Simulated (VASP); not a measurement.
# WS2 (2H sheet) in VASP: notebook

The runs below take WS2 (2H sheet) through single point, with PBEsol.

Program: VASP 6.6.1. These are calculated values, not measurements. Logs are shortened: lines on timing, memory, paths and dates and some standing lists are left out, and cuts for length are marked.

**1. The cell of the first run**

The cell holds a wire with vacuum, 12 atoms: a = 18.100 Å, b = 12.400 Å, c = 3.085 Å, α = 90.00°, β = 90.00°, γ = 90.00°.

**2. Single point, PBEsol**

The input, INCAR:

```
PREC = Accurate
ENCUT = 520
EDIFF = 1E-7
ISMEAR = 0
SIGMA = 0.05
LREAL = False
LASPH = True
NELM = 80
ALGO = Normal
ISIF = 2
LWAVE = False
LCHARG = False
GGA = PS
NBANDS = 64
```

The input, KPOINTS:

```
regular mesh
0
Gamma
  1 1 17
```

The input, POSCAR:

```
WS2
1.0
   18.1000000000      0.0000000000      0.0000000000
    0.0000000000     12.4000000000      0.0000000000
    0.0000000000      0.0000000000      3.0848291202
W S
4 8
Direct
    0.2993668760      0.5000000000      0.5000000000
    0.4510126042      0.5000000000      0.0000000000
    0.6032119862      0.5000000000      0.5000000000
    0.7446952201      0.5000000000      0.0000000000
    0.2440260612      0.6203183374      1.0000000000
    0.3998231275      0.6269291321      0.5000000000
    0.5515398212      0.6265507591      1.0000000000
    0.7053000988      0.6307006610      0.5000000000
    0.2440260612      0.3796816626      1.0000000000
    0.3998231275      0.3730708679      0.5000000000
    0.5515398212      0.3734492409      1.0000000000
    0.7053000988      0.3692993390      0.5000000000
```

Potentials or basis: VASP PAW PBE potentials, release 64 (W_sv, S).

On the command line:

```
cat potpaw_PBE.64/W_sv/POTCAR potpaw_PBE.64/S/POTCAR > POTCAR
mpirun -np 1 vasp_std > vasp.out
```

OUTCAR:

```text
PREC = Accurate
   ENCUT = 520
   EDIFF = 1E-7
   ISMEAR = 0
   LREAL = False
   LASPH = True
   NELM = 80
   ISIF = 2
   GGA = PS

 ion  position               nearest neighbor table
   1  0.299  0.500  0.500-   5 2.37   9 2.37   5 2.37   9 2.37   6 2.40  10 2.40   2 3.15   2 3.15

   2  0.451  0.500  0.000-   6 2.39  10 2.39   6 2.39  10 2.39   7 2.40  11 2.40   1 3.15   1 3.15
                             3 3.16   3 3.16
   3  0.603  0.500  0.500-   7 2.39  11 2.39   7 2.39  11 2.39   8 2.46  12 2.46   4 2.99   4 2.99
                             2 3.16   2 3.16
   4  0.745  0.500  0.000-   8 2.35  12 2.35   8 2.35  12 2.35   3 2.99   3 2.99
   5  0.244  0.620  0.000-   1 2.37   1 2.37
   6  0.400  0.627  0.500-   2 2.39   2 2.39   1 2.40
   7  0.552  0.627  0.000-   3 2.39   3 2.39   2 2.40
   8  0.705  0.631  0.500-   4 2.35   4 2.35   3 2.46
   9  0.244  0.380  0.000-   1 2.37   1 2.37
  10  0.400  0.373  0.500-   2 2.39   2 2.39   1 2.40
  11  0.552  0.373  0.000-   3 2.39   3 2.39   2 2.40
  12  0.705  0.369  0.500-   4 2.35   4 2.35   3 2.46

  LATTYP: Found a simple orthorhombic cell.
 ALAT       =     3.0848291202
 B/A-ratio  =     4.0196715983
 C/A-ratio  =     5.8674238652

  Lattice vectors:

 A1 = (   0.0000000000,   0.0000000000,  -3.0848291202)
 A2 = (   0.0000000000,  12.4000000000,   0.0000000000)
 A3 = (  18.1000000000,   0.0000000000,   0.0000000000)

Analysis of symmetry for initial positions (statically):
=====================================================================
 Subroutine PRICEL returns:
 Original cell was already a primitive cell.

 Routine SETGRP: Setting up the symmetry group for a
 simple orthorhombic supercell.

 Subroutine GETGRP returns: Found  4 space group operations
 (whereof  4 operations were pure point group operations)
 out of a pool of  8 trial point group operations.

The static configuration has the point symmetry C_2v.

Analysis of symmetry for dynamics (positions and initial velocities):
=====================================================================
 Subroutine PRICEL returns:
 Original cell was already a primitive cell.

 Routine SETGRP: Setting up the symmetry group for a
 simple orthorhombic supercell.

 Subroutine GETGRP returns: Found  4 space group operations
 (whereof  4 operations were pure point group operations)
 out of a pool of  8 trial point group operations.

The dynamic configuration has the point symmetry C_2v.

 Subroutine INISYM returns: Found  4 space group operations
 (whereof  4 operations are pure point group operations),
 and found     1 'primitive' translations

----------------------------------------------------------------------------------------

                                     Primitive cell

  volume of cell :     692.3590

  direct lattice vectors                    reciprocal lattice vectors
    18.100000000  0.000000000  0.000000000     0.055248619  0.000000000  0.000000000
     0.000000000 12.400000000  0.000000000     0.000000000  0.080645161  0.000000000
     0.000000000  0.000000000  3.084829120     0.000000000  0.000000000  0.324167064

  length of vectors
    18.100000000 12.400000000  3.084829120     0.055248619  0.080645161  0.324167064

  position of ions in fractional coordinates (direct lattice)
     0.299366876  0.500000000  0.500000000
     0.451012604  0.500000000  0.000000000
     0.603211986  0.500000000  0.500000000
     0.744695220  0.500000000  0.000000000
     0.244026061  0.620318337  0.000000000
     0.399823127  0.626929132  0.500000000
     0.551539821  0.626550759  0.000000000
     0.705300099  0.630700661  0.500000000
     0.244026061  0.379681663  0.000000000
     0.399823127  0.373070868  0.500000000
     0.551539821  0.373449241  0.000000000
     0.705300099  0.369299339  0.500000000

  ion indices of the primitive-cell ions
   primitive index   ion index
                 1           1
                 2           2
                 3           3
                 4           4
                 5           5
                 6           6
                 7           7
                 8           8
                 9           9
                10          10
                11          11
                12          12

----------------------------------------------------------------------------------------

 KPOINTS: regular mesh

Automatic generation of k-mesh.
 Grid dimensions read from file:
 generate k-points for:    1    1   17

 Generating k-lattice:

  Cartesian coordinates                     Fractional coordinates (reciprocal lattice)
     0.055248619  0.000000000  0.000000000     1.000000000  0.000000000  0.000000000
     0.000000000  0.080645161  0.000000000     0.000000000  1.000000000  0.000000000
     0.000000000  0.000000000  0.019068651     0.000000000  0.000000000  0.058823529

  Length of vectors
     0.055248619  0.080645161  0.019068651

  Shift w.r.t. Gamma in fractional coordinates (k-lattice)
     0.000000000  0.000000000  0.000000000

 Subroutine IBZKPT returns following result:
 ===========================================

 Found      9 irreducible k-points:

 Following reciprocal coordinates:
            Coordinates               Weight
  0.000000  0.000000  0.000000      1.000000
  0.000000  0.000000  0.058824      2.000000
  0.000000  0.000000  0.117647      2.000000
  0.000000  0.000000  0.176471      2.000000
  0.000000  0.000000  0.235294      2.000000
  0.000000  0.000000  0.294118      2.000000
  0.000000  0.000000  0.352941      2.000000
  0.000000  0.000000  0.411765      2.000000
  0.000000  0.000000  0.470588      2.000000
   k-points           NKPTS =      9   k-points in BZ     NKDIM =      9   number of bands    NBANDS=     64
   number of dos      NEDOS =    301   number of ions     NIONS =     12
   total plane-waves  NPLWV = 322560
   dimension x,y,z NGX =   140 NGY =   96 NGZ =   24
   dimension x,y,z NGXF=   280 NGYF=  192 NGZF=   48
   ions per type =               4   8
   NGX,Y,Z   is equivalent  to a cutoff of  12.86, 12.87, 12.93 a.u.
   NGXF,Y,Z  is equivalent  to a cutoff of  25.72, 25.74, 25.87 a.u.
 SYSTEM =  unknown system
   PREC   = accura    normal or accurate (medium, high low for compatibility)
   ISTART =      0    job   : 0-new  1-cont  2-samecut
   ICHARG =      2    charge: 1-file 2-atom 10-const
   ISPIN  =      1    spin polarized calculation?
   LNONCOLLINEAR =      F non collinear calculations
   LSORBIT =      F    spin-orbit coupling
   LASPH  =      T    aspherical Exc in radial PAW
   ENCUT  =  520.0 eV  38.22 Ry    6.18 a.u.  33.65 23.06  5.74*2*pi/ulx,y,z
   NELM   =     80;   NELMIN=  2; NELMDL= -5     # of ELM steps
   EDIFF  = 0.1E-06   stopping-criterion for ELM
   LREAL  =      F    real-space projection
   EDIFFG = 0.1E-05   stopping-criterion for IOM
   NSW    =      0    number of steps for IOM
   IBRION =     -1    ionic relax: 0-MD 1-quasi-New 2-CG
   NFREE  =      0    steps in history (QN), initial steepest desc. (CG)
   ISIF   =      2    stress and relaxation
   ISYM   =      2    0-nonsym 1-usesym 2-fastsym
   POTIM  = 0.5000    time-step for ionic-motion
   TEBEG  =    0.0;   TEEND  =   0.0 temperature during run
   PSTRESS=    0.0 pullay stress
   NELECT =     104.0000    total number of electrons
   NUPDOWN=      -1.0000    fix difference up-down
   EMIN   =  10.00;   EMAX   =-10.00  energy-range for DOS
   EFERMI =   0.00;   METHOD = LEGACY
   ISMEAR =     0;   SIGMA  =   0.05  broadening in eV -4-tet -1-fermi 0-gaus
   EFERMI_NEDOS =   21; number of points for ismear=-14 and -15
   IALGO  =     38    algorithm
   IMIX   =      4    mixing-type and parameters
     AMIX     =   0.40;   BMIX     =  1.00
     AMIX_MAG =   1.60;   BMIX_MAG =  1.00
  volume/ion in A,a.u.               =      57.70       389.36
  Fermi-wavevector in a.u.,A,eV,Ry     =   0.870246  1.644527 10.304080  0.757329
  Thomas-Fermi vector in A             =   1.989184
   LORBIT       =      0    0 simple, 1 ext, 2 COOP (PROOUT), +10 PAW based schemes
   GGA     = PS    functional components
   LHFCALC =     F    Hartree Fock is set to
   AEXX    =    0.0000 exact exchange contribution
   IVDW    =     0    specifies the selected vdW correction
   LEPSILON=     F    determine dielectric tensor
   LRPA    =     F    only Hartree local field effects (RPA)
 non-spin polarized calculation
 Gauss-broadening in eV      SIGMA  =   0.05
  energy-cutoff  :      520.00
  volume of cell :      692.36
 maximum number of plane-waves:     18671
 NGX is ok and might be reduce to   140
   NGX = 67   NGY = 47   NGZ = 11

 number of electron     104.0000007 magnetization

 Free energy of the ion-electron system (eV)
  ---------------------------------------------------
  ext. energy  EPLUGINS =         0.00000000
  ---------------------------------------------------
  free energy    TOTEN  =       -95.81703328 eV

  energy without entropy =      -95.80808328  energy(sigma->0) =      -95.81255828

 E-fermi :  -1.4715     XC(G=0):  -4.3243

 val. band max:       -1.4782908827   @ k =   0.0000   0.0000   0.0588
 cond. band min:      -1.4512472768   @ k =   0.0000   0.0000   0.4118
 fundamental gap:      0.0270436059
 Fermi energy:        -1.4715271336

 k-point     1 :       0.0000    0.0000    0.0000
  band No.  band energies     occupation
      1     -76.0396      2.00000
      2     -75.9875      2.00000
      3     -75.6221      2.00000
      4     -75.5528      2.00000
      5     -40.4589      2.00000
      6     -40.3745      2.00000
[... 56 lines left out ...]
     63       1.6317      0.00000
     64       1.8889      0.00000

 k-point     2 :       0.0000    0.0000    0.0588
  band No.  band energies     occupation
      1     -76.0391      2.00000
      2     -75.9872      2.00000
      3     -75.6216      2.00000
      4     -75.5524      2.00000
      5     -40.4563      2.00000
      6     -40.3727      2.00000
[... 525 lines left out ...]
     63       2.1627      0.00000
     64       2.6018      0.00000

------------------------ aborting loop because EDIFF is reached ----------------------------------------

  FORCE on cell =-STRESS in cart. coord.  units (eV):
  Direction    XX          YY          ZZ          XY          YZ          ZX
  --------------------------------------------------------------------------------------
  -------------------------------------------------------------------------------------
  Total        0.0073000      0.1803654      0.1710877      0.0000000      0.0000000      0.0000000
  in kB        0.0168927      0.4173809      0.3959115      0.0000000      0.0000000      0.0000000
  external PRESSURE =       0.2767284 kB  Pullay stress =       0.0000000 kB

 VOLUME and BASIS-vectors are now :
 -----------------------------------------------------------------------------
  energy-cutoff  :      520.00
  volume of cell :      692.36
      direct lattice vectors                 reciprocal lattice vectors
    18.100000000  0.000000000  0.000000000     0.055248619  0.000000000  0.000000000
     0.000000000 12.400000000  0.000000000     0.000000000  0.080645161  0.000000000
     0.000000000  0.000000000  3.084829120     0.000000000  0.000000000  0.324167064

 POSITION                                       TOTAL-FORCE (eV/Angst)
 -----------------------------------------------------------------------------------
      5.41854      6.20000      1.54241        -0.003517     -0.000000     -0.000000
      8.16333      6.20000      0.00000        -0.007758     -0.000000     -0.000000
     10.91814      6.20000      1.54241         0.005598     -0.000000     -0.000000
     13.47898      6.20000      0.00000         0.017400     -0.000000     -0.000000
      4.41687      7.69195      0.00000        -0.009039      0.012503     -0.000000
      7.23680      7.77392      1.54241         0.003248      0.024202     -0.000000
      9.98287      7.76923      0.00000        -0.002839      0.024391     -0.000000
     12.76593      7.82069      1.54241         0.002768      0.026461      0.000000
      4.41687      4.70805      0.00000        -0.009039     -0.012503      0.000000
      7.23680      4.62608      1.54241         0.003248     -0.024202      0.000000
      9.98287      4.63077      0.00000        -0.002839     -0.024391      0.000000
     12.76593      4.57931      1.54241         0.002768     -0.026461     -0.000000
 -----------------------------------------------------------------------------------
    total drift:                                0.000096     -0.000000      0.000000

  FREE ENERGIE OF THE ION-ELECTRON SYSTEM (eV)
  ---------------------------------------------------
  free  energy   TOTEN  =       -95.8170332830 eV

  energy  without entropy=      -95.8080832809  energy(sigma->0) =      -95.81255828
```

It took 13 min on 1 thread of Intel Xeon 6975P-C (Granite Rapids), shared host; peak memory 0.81 GiB.

What came out:

| Property | Result |
| --- | --- |
| Free energy | -95.8170 eV |
| Largest force | 0.027 eV/Å |
| Band gap on the k mesh | zero (band 52 reaches -1.35 eV, above the bottom of band 53 at -1.63 eV) |

Forces on the atoms (eV/Å):
```
W   -0.004  0.000  0.000
W   -0.008  0.000  0.000
W    0.006  0.000  0.000
W    0.017  0.000  0.000
S   -0.009  0.013  0.000
S    0.003  0.024  0.000
S   -0.003  0.024  0.000
S    0.003  0.026  0.000
S   -0.009 -0.013  0.000
S    0.003 -0.024  0.000
S   -0.003 -0.024  0.000
S    0.003 -0.026  0.000
```

Caveat: the PAW data sets were made with another functional, which shifts forces and pressure a little; spin-orbit coupling is left out, which moves the levels of the heavy elements.

**3. Single point, PBEsol**

This run uses another cell than the first one, of 58.83 Å³/atom, 1.020 times its volume.

The input, INCAR:

```
ALGO     = Normal         # electronic algorithm
EDIFF    = 1E-6           # SCF threshold, eV
ENCUT    = 520            # plane-wave cutoff, eV
GGA      = PS             # functional
ISIF     = 2              # what is computed and relaxed
ISMEAR   = 0              # smearing method
LASPH    = True           # aspherical terms in the spheres
LCHARG   = False          # write CHGCAR
LREAL    = False          # projectors in reciprocal space
LWAVE    = False          # write WAVECAR
NBANDS   = 64             # bands
NELM     = 80             # most SCF steps
PREC     = Accurate       # precision mode
SIGMA    = 0.05           # smearing width, eV
```

The input, KPOINTS:

```
k-points
0
Gamma
  1 1 17
```

The input, POSCAR:

```
WS2
1.0
   18.1000000000      0.0000000000      0.0000000000
    0.0000000000     12.4000000000      0.0000000000
    0.0000000000      0.0000000000      3.1455172623
W S
4 8
Direct
    0.2993298079      0.5000000000      0.5000000000
    0.4498324520      0.5000000000      0.0000000000
    0.6003350960      0.5000000000      0.5000000000
    0.7508377401      0.5000000000      0.0000000000
    0.2491622599      0.6263695166      1.0000000000
    0.3996649040      0.6263695166      0.5000000000
    0.5501675480      0.6263695166      1.0000000000
    0.7006701921      0.6263695166      0.5000000000
    0.2491622599      0.3736304834      1.0000000000
    0.3996649040      0.3736304834      0.5000000000
    0.5501675480      0.3736304834      1.0000000000
    0.7006701921      0.3736304834      0.5000000000
```

Potentials or basis: VASP PAW PBE potentials, release 64 (W_sv, S).

On the command line:

```
cat potpaw_PBE.64/W_sv/POTCAR potpaw_PBE.64/S/POTCAR > POTCAR
mpirun -np 1 vasp_std > vasp.out
```

It took 11 min on 1 thread of Intel Xeon 6975P-C (Granite Rapids), shared host; peak memory 0.82 GiB.

It converged, with:

* Free energy: -95.4987 eV
* Largest force: 1.870 eV/Å
* Band gap on the k mesh: zero (band 52 reaches -1.62 eV, above the bottom of band 53 at -1.69 eV)

Forces on the atoms (eV/Å):
```
W    0.045  0.000  0.000
W    0.227  0.000  0.000
W   -0.085  0.000  0.000
W   -1.870  0.000  0.000
S   -0.096 -0.718  0.000
S   -0.034 -0.021  0.000
S   -0.026  0.003  0.000
S    0.997 -0.250  0.000
S   -0.096  0.718  0.000
S   -0.034  0.021  0.000
S   -0.026 -0.003  0.000
S    0.997  0.250  0.000
```

Levels at points of the mesh, in eV from the Fermi level:
```
           k point  band 48  band 49  band 50  band 51  band 52  band 53  band 54  band 55  band 56  band 57
(0.00, 0.00, 0.00)    -0.97    -0.61    -0.53    -0.31    -0.12    -0.02    -0.01     2.06     2.19     2.40
```

Caveat: the PAW data sets were made with another functional, which shifts forces and pressure a little; spin-orbit coupling is left out, which moves the levels of the heavy elements.
